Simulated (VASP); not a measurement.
# MoPd (P1) in VASP: further runs, part 2 of 2

VASP 6.6.1. Earlier steps stand in the parts before.

**4. Single point, LDA**

This run uses another cell than the first one, of 15.51 Å³/atom, 1.005 times its volume.

File INCAR:

```
ALGO     = Normal         # electronic algorithm
EDIFF    = 1E-6           # SCF threshold, eV
ENCUT    = 520            # plane-wave cutoff, eV
GGA      = CA             # functional
ISIF     = 2              # what is computed and relaxed
ISMEAR   = -1             # smearing method
LASPH    = True           # aspherical terms in the spheres
LCHARG   = True           # write CHGCAR
LELF     = True           # ELF
LREAL    = False          # projectors in reciprocal space
LVHAR    = True         
LWAVE    = False          # write WAVECAR
NBANDS   = 19             # bands
NELM     = 100            # most SCF steps
PREC     = Accurate       # precision mode
SIGMA    = 0.15           # smearing width, eV
```

File KPOINTS:

```
k-points
0
Gamma
  8 8 4
```

File POSCAR:

```
MoPd
1.0
    2.7985487607      0.0000000000      0.0000000000
   -1.3992743803      2.4236059309      0.0000000000
    0.0000000000      0.0000000000      4.5739679674
Mo Pd
1 1
Direct
    0.6630700000      0.3289700000      0.5247000000
    0.3378300000      0.6529100000      0.0016800000
```

Potentials or basis: VASP PAW LDA potentials, release 64 (Mo_sv, Pd).

Launch:

```sh
$ cat potpaw_LDA.64/Mo_sv/POTCAR potpaw_LDA.64/Pd/POTCAR > POTCAR
$ mpirun -np 1 vasp_std > vasp.out
```

OUTCAR:

```text
EDIFF = 1E-6
   ENCUT = 520
   GGA = CA
   ISIF = 2
   ISMEAR = -1
   LASPH = True
   LREAL = False
   NELM = 100
   PREC = Accurate

 ion  position               nearest neighbor table
   1  0.663  0.329  0.525-   2 2.69   2 2.73   2 2.73   2 2.86   2 2.90   2 2.90
   2  0.338  0.653  0.002-   1 2.69   1 2.73   1 2.73   1 2.86   1 2.90   1 2.90

  LATTYP: Found a hexagonal cell.
 ALAT       =     2.7985487607
 C/A-ratio  =     1.6344071011

  Lattice vectors:

 A1 = (   2.7985487607,   0.0000000000,   0.0000000000)
 A2 = (  -1.3992743803,   2.4236059309,   0.0000000000)
 A3 = (   0.0000000000,   0.0000000000,   4.5739679674)

Analysis of symmetry for initial positions (statically):
=====================================================================
 Subroutine PRICEL returns:
 Original cell was already a primitive cell.

 Routine SETGRP: Setting up the symmetry group for a
 hexagonal supercell.

 Subroutine GETGRP returns: Found  1 space group operations
 (whereof  1 operations were pure point group operations)
 out of a pool of 24 trial point group operations.

The static configuration has the point symmetry C_1 .

Analysis of symmetry for dynamics (positions and initial velocities):
=====================================================================
 Subroutine PRICEL returns:
 Original cell was already a primitive cell.

 Routine SETGRP: Setting up the symmetry group for a
 hexagonal supercell.

 Subroutine GETGRP returns: Found  1 space group operations
 (whereof  1 operations were pure point group operations)
 out of a pool of 24 trial point group operations.

The dynamic configuration has the point symmetry C_1 .

 Subroutine INISYM returns: Found  1 space group operations
 (whereof  1 operations are pure point group operations),
 and found     1 'primitive' translations

----------------------------------------------------------------------------------------

                                     Primitive cell

  volume of cell :      31.0233

  direct lattice vectors                    reciprocal lattice vectors
     2.798548761  0.000000000  0.000000000     0.357328060  0.206304166  0.000000000
    -1.399274380  2.423605931  0.000000000     0.000000000  0.412608332  0.000000000
     0.000000000  0.000000000  4.573967967     0.000000000  0.000000000  0.218628553

  length of vectors
     2.798548761  2.798541495  4.573967967     0.412607261  0.412608332  0.218628553

  position of ions in fractional coordinates (direct lattice)
     0.663070000  0.328970000  0.524700000
     0.337830000  0.652910000  0.001680000

  ion indices of the primitive-cell ions
   primitive index   ion index
                 1           1
                 2           2

----------------------------------------------------------------------------------------

 KPOINTS: k-points

Automatic generation of k-mesh.
 Grid dimensions read from file:
 generate k-points for:    8    8    4

 Generating k-lattice:

  Cartesian coordinates                     Fractional coordinates (reciprocal lattice)
     0.044666008  0.025788021  0.000000000     0.125000000  0.000000000  0.000000000
     0.000000000  0.051576041  0.000000000     0.000000000  0.125000000  0.000000000
     0.000000000  0.000000000  0.054657138     0.000000000  0.000000000  0.250000000

  Length of vectors
     0.051575908  0.051576041  0.054657138

  Shift w.r.t. Gamma in fractional coordinates (k-lattice)
     0.000000000  0.000000000  0.000000000

 Subroutine IBZKPT returns following result:
 ===========================================

 Found    132 irreducible k-points:

 Following reciprocal coordinates:
            Coordinates               Weight
  0.000000  0.000000  0.000000      1.000000
  0.125000 -0.000000  0.000000      2.000000
  0.000000  0.125000  0.000000      2.000000
 -0.125000  0.125000  0.000000      2.000000
  0.250000 -0.000000  0.000000      2.000000
  0.000000  0.250000  0.000000      2.000000
[... 16 lines left out ...]
  0.375000  0.125000  0.000000      2.000000
 -0.125000  0.500000  0.000000      2.000000
 [... further k-points ...]
   k-points           NKPTS =    132   k-points in BZ     NKDIM =    132   number of bands    NBANDS=     19
   number of dos      NEDOS =    301   number of ions     NIONS =      2
   total plane-waves  NPLWV =  20736
   dimension x,y,z NGX =    24 NGY =   24 NGZ =   36
   dimension x,y,z NGXF=    48 NGYF=   48 NGZF=   72
   ions per type =               1   1
   NGX,Y,Z   is equivalent  to a cutoff of  14.26, 14.26, 13.08 a.u.
   NGXF,Y,Z  is equivalent  to a cutoff of  28.51, 28.51, 26.17 a.u.
 SYSTEM =  unknown system
   PREC   = accura    normal or accurate (medium, high low for compatibility)
   ISTART =      0    job   : 0-new  1-cont  2-samecut
   ICHARG =      2    charge: 1-file 2-atom 10-const
   ISPIN  =      1    spin polarized calculation?
   LNONCOLLINEAR =      F non collinear calculations
   LSORBIT =      F    spin-orbit coupling
   LASPH  =      T    aspherical Exc in radial PAW
   ENCUT  =  520.0 eV  38.22 Ry    6.18 a.u.   5.20  5.20  8.50*2*pi/ulx,y,z
   NELM   =    100;   NELMIN=  2; NELMDL= -5     # of ELM steps
   EDIFF  = 0.1E-05   stopping-criterion for ELM
   LREAL  =      F    real-space projection
   EDIFFG = 0.1E-04   stopping-criterion for IOM
   NSW    =      0    number of steps for IOM
   IBRION =     -1    ionic relax: 0-MD 1-quasi-New 2-CG
   NFREE  =      0    steps in history (QN), initial steepest desc. (CG)
   ISIF   =      2    stress and relaxation
   ISYM   =      2    0-nonsym 1-usesym 2-fastsym
   POTIM  = 0.5000    time-step for ionic-motion
   TEBEG  =    0.0;   TEEND  =   0.0 temperature during run
   PSTRESS=    0.0 pullay stress
   NELECT =      24.0000    total number of electrons
   NUPDOWN=      -1.0000    fix difference up-down
   EMIN   =  10.00;   EMAX   =-10.00  energy-range for DOS
   EFERMI =   0.00;   METHOD = LEGACY
   ISMEAR =    -1;   SIGMA  =   0.15  broadening in eV -4-tet -1-fermi 0-gaus
   EFERMI_NEDOS =   21; number of points for ismear=-14 and -15
   IALGO  =     38    algorithm
   IMIX   =      4    mixing-type and parameters
     AMIX     =   0.40;   BMIX     =  1.00
     AMIX_MAG =   1.60;   BMIX_MAG =  1.00
  volume/ion in A,a.u.               =      15.51       104.68
  Fermi-wavevector in a.u.,A,eV,Ry     =   1.502851  2.839976 30.729588  2.258561
  Thomas-Fermi vector in A             =   2.614038
   LORBIT       =      0    0 simple, 1 ext, 2 COOP (PROOUT), +10 PAW based schemes
   GGA     = CA    functional components
   LHFCALC =     F    Hartree Fock is set to
   AEXX    =    0.0000 exact exchange contribution
   IVDW    =     0    specifies the selected vdW correction
   LEPSILON=     F    determine dielectric tensor
   LRPA    =     F    only Hartree local field effects (RPA)
 non-spin polarized calculation
  energy-cutoff  :      520.00
  volume of cell :       31.02
 maximum number of plane-waves:       852
 NGX is ok and might be reduce to    24
   NGX = 11   NGY = 11   NGZ = 17

 number of electron      24.0000000 magnetization

 Free energy of the ion-electron system (eV)
  ---------------------------------------------------
  ext. energy  EPLUGINS =         0.00000000
  ---------------------------------------------------
  free energy    TOTEN  =       -18.54471702 eV

  energy without entropy =      -18.39754278  energy(sigma->0) =      -18.47112990

 E-fermi :  11.0191     XC(G=0): -13.4392

 val. band max:       11.0065127261   @ k =   0.0000   0.0000   0.5000
 cond. band min:      11.0242352083   @ k =   0.3750   0.1250   0.0000
 fundamental gap:      0.0177224822
 Fermi energy:        11.0190767966

 k-point     1 :       0.0000    0.0000    0.0000
  band No.  band energies     occupation
      1     -49.6915      2.00000
      2     -24.0536      2.00000
      3     -23.2872      2.00000
      4     -23.2845      2.00000
      5       3.5683      2.00000
      6       5.3934      2.00000
[... 11 lines left out ...]
     18      25.0184      0.00000
     19      27.5025      0.00000

 k-point     2 :       0.1250   -0.0000    0.0000
  band No.  band energies     occupation
      1     -49.6668      2.00000
      2     -24.0301      2.00000
      3     -23.4541      2.00000
      4     -23.3249      2.00000
      5       4.0748      2.00000
      6       5.7316      2.00000
[... 476 lines left out ...]
 k-point    24 :      -0.1250    0.5000    0.0000
  band No.  band energies     occupation
      1     -49.5199      2.00000
      2     -24.2996      2.00000
      3     -23.8914      2.00000
      4     -23.6367      2.00000
      5       5.8236      2.00000
      6       6.0259      2.00000
[... 11 lines left out ...]
     18      21.4183      0.00000
     19      21.8858      0.00000

 [... further k-points ...]
[... 5 lines left out ...]
  --------------------------------------------------------------------------------------
  -------------------------------------------------------------------------------------
  Total       -2.9124545     -3.0268226     -2.1164233     -0.0898578      0.0426823     -0.0676310
  in kB     -150.4117393   -156.3182008   -109.3012443     -4.6406447      2.2042989     -3.4927582
  external PRESSURE =    -138.6770615 kB  Pullay stress =       0.0000000 kB

 VOLUME and BASIS-vectors are now :
 -----------------------------------------------------------------------------
  energy-cutoff  :      520.00
  volume of cell :       31.02
      direct lattice vectors                 reciprocal lattice vectors
     2.798548761  0.000000000  0.000000000     0.357328060  0.206304166  0.000000000
    -1.399274380  2.423605931  0.000000000     0.000000000  0.412608332  0.000000000
     0.000000000  0.000000000  4.573967967     0.000000000  0.000000000  0.218628553

 POSITION                                       TOTAL-FORCE (eV/Angst)
 -----------------------------------------------------------------------------------
      1.39531      0.79729      2.39996         0.109615     -0.069783     -0.684845
      0.03183      1.58240      0.00768        -0.109615      0.069783      0.684845
 -----------------------------------------------------------------------------------
    total drift:                                0.000024      0.000033      0.000112

  FREE ENERGIE OF THE ION-ELECTRON SYSTEM (eV)
  ---------------------------------------------------
  free  energy   TOTEN  =       -18.5447170166 eV

  energy  without entropy=      -18.3975427806  energy(sigma->0) =      -18.47112990
```

Wall time 46 s (1 thread of Intel Xeon Platinum 8488C (Sapphire Rapids), shared host); peak memory 0.2 GiB.

What came out:

```
Free energy            : -18.5447 eV
Pressure               : -13.9 GPa
Largest force          : 0.697 eV/Å
Band gap on the k mesh : zero (band 12 reaches 11.91 eV, above the bottom of band 13 at 10.09 eV)
```

Forces in eV/Å, atoms in the order of the input:
```
Mo   0.110 -0.070 -0.685
Pd  -0.110  0.070  0.685
```

Levels at points of the mesh, in eV from the Fermi level:
```tsv
k point	band 9	band 10	band 11	band 12	band 13	band 14	band 15	band 16
(0.00, 0.00, 0.00)	-2.45	-2.34	-2.26	-0.53	-0.52	0.77	2.18	2.28
(0.50, 0.00, 0.00)	-2.22	-1.91	-1.07	-0.79	2.11	2.91	4.09	6.23
(0.00, 0.50, 0.00)	-2.22	-1.90	-1.06	-0.79	2.11	2.91	4.09	6.23
(0.50, 0.50, 0.00)	-2.32	-2.09	-1.13	-0.80	2.09	3.01	4.10	6.15
(0.00, 0.00, 0.50)	-3.35	-2.50	-2.49	-1.75	-0.07	-0.01	2.16	2.21
(0.50, 0.00, 0.50)	-2.60	-0.82	-0.77	0.90	1.27	2.28	3.63	4.11
(0.00, 0.50, 0.50)	-2.60	-0.82	-0.78	0.90	1.26	2.29	3.64	4.11
(0.50, 0.50, 0.50)	-2.59	-0.81	-0.57	0.89	1.43	2.08	3.48	4.10
```
